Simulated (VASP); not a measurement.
ZnS, 4 atoms in the cell. It takes space group P6_3mc (No. 186, hexagonal). Conventional cell: a = 3.811 Å, b = 3.811 Å, c = 6.359 Å, α = 90.00°, β = 90.00°, γ = 120.00°. Within 3.1 Å of Zn (site symmetry 3m) lie 4 S at 2.32 to 2.45 Å. S (site symmetry 3m) has 4 Zn at 2.32 to 2.45 Å within 3.1 Å.  This cell differs from its parent crystal: zz strain of +2 %.

```yaml
Program: VASP 6.6.1
Task: electric field gradients
Functional: PBE
Potentials_or_basis: VASP PAW PBE potentials, release 64 (Zn, S)
Cutoff: 400 eV
k_mesh: 8 × 8 × 5
Occupations: fermi-dirac, width 0.03 eV
Spin: no spin polarisation
Dipole_correction: no
Further_INCAR_settings: ALGO = Normal; EDIFF = 1e-08; NBANDS = 26
```

Potentials or basis: VASP PAW PBE potentials, release 64 (Zn, S).

The run is started by

```sh
$ cat potpaw_PBE.64/Zn/POTCAR potpaw_PBE.64/S/POTCAR > POTCAR
$ mpirun -np 1 vasp_std > vasp.out
```

Hardware: 1 thread of Intel(R) Xeon(R) Platinum 8375C CPU @ 2.90GHz (Ice Lake), on a shared host.

Q: Estimate the wall time of this run.

A: It took 45 s on 1 thread of Intel(R) Xeon(R) Platinum 8375C CPU @ 2.90GHz (Ice Lake) (shared host), peak memory 0.18 GiB. Counts: scf iterations 16, k points 30.
